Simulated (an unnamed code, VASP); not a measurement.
**ZnSe in VASP and in the unnamed code**

POSCAR

```
ZnSe
1.0
    0.0000000000      2.8893788162      2.8893788162
    2.8893788162      0.0000000000      2.8893788162
    2.8893788162      2.8893788162      0.0000000000
Se Zn
1 1
Direct
    0.7500000000      0.7500000000      0.7500000000
    0.0000000000      0.0000000000      0.0000000000
```

INCAR.step1

```
SYSTEM = ZnSe
PREC = Accurate
ENCUT = 520
EDIFF = 1E-5
ISMEAR = -1
SIGMA = 0.05
LREAL = .False.
LASPH = .True.
NELM = 100
ALGO = Normal
ISIF = 2
LWAVE = .True.
NBANDS = 16
GGA = PE
```

The input INCAR.step2:

```
SYSTEM = ZnSe
PREC = Accurate
ENCUT = 520
EDIFF = 1E-6
ISMEAR = -1
SIGMA = 0.05
LREAL = .False.
LASPH = .True.
NELM = 100
ALGO = Normal
ISIF = 2
LWAVE = .False.
LCHARG = .True.
GGA = PE
LHFCALC = .True.
AEXX = 0.25
PRECFOCK = Normal
LELF = .True.
LVHAR = .True.
NBANDS = 16
ISTART = 1
```

The input KPOINTS:

```
regular mesh
0
Gamma
  4 4 4
  0 0 0
```

The input input.yaml:

```yaml
crystal:
  lattice:
    - [0.0, 2.8893788162, 2.8893788162]
    - [2.8893788162, 0.0, 2.8893788162]
    - [2.8893788162, 2.8893788162, 0.0]
  atoms:
    - { symbol: Se, position: [0.75, 0.75, 0.75] }
    - { symbol: Zn, position: [0.0, 0.0, 0.0] }
hamiltonian:
  xc: pbe0
  pseudopotentials: { kind: paw }
kpoints:
  mp_grid: { grid: [4, 4, 4] }
scf:
  occupations: { method: fermi_dirac, width: 0.05 }
output:
  forces: true
  stress: true
  eigenvalues: true
```

Alike in both runs: task single point; functional PBE0; k mesh 4 × 4 × 4; occupations fermi-dirac, width 0.05 eV; no spin polarisation.

|  | VASP | unnamed code |
| --- | --- | --- |
| version | VASP 6.6.1 | unnamed code |
| potentials or method | VASP PAW PBE potentials, release 64 (Se, Zn) | unnamed-code PAW |
| plane-wave cutoff (eV) | 520 | 420 |
| valence electrons in the cell | 18 | 28 |

VASP gave:

| Quantity | Value |
| --- | --- |
| gap on the k mesh at the Fermi level (eV) | 2.87 |
| least direct gap on the mesh (eV) | 2.87 |
| pressure (GPa) | -2.4 |

**Question.** What did the unnamed code give for the same quantities?

**Answer.** gap on the k mesh at the Fermi level (eV): 2.83; least direct gap on the mesh (eV): 2.83; pressure (GPa): -2.3.

VASP's potentials hold 18 valence electrons a cell and the unnamed code's 28, so a difference there can come from the potentials and not from the codes.

The k mesh is coarse, so the values compare programs but aren't converged.

Time and hardware:

- unnamed code: 57 s of wall time on 2 threads of an Intel Xeon at 2.5 GHz (Skylake/Cascade Lake), started by `dft run input.yaml --threads 2 --pin off --max-ram 5632MiB --backend cpu --events-out ev --progress --plain --runs-dir out`.

Each run was timed once on a host shared with other jobs, which can slow it. A run may also have computed things that aren't shown. The unnamed code was a development build. These times show the scale of the cost.
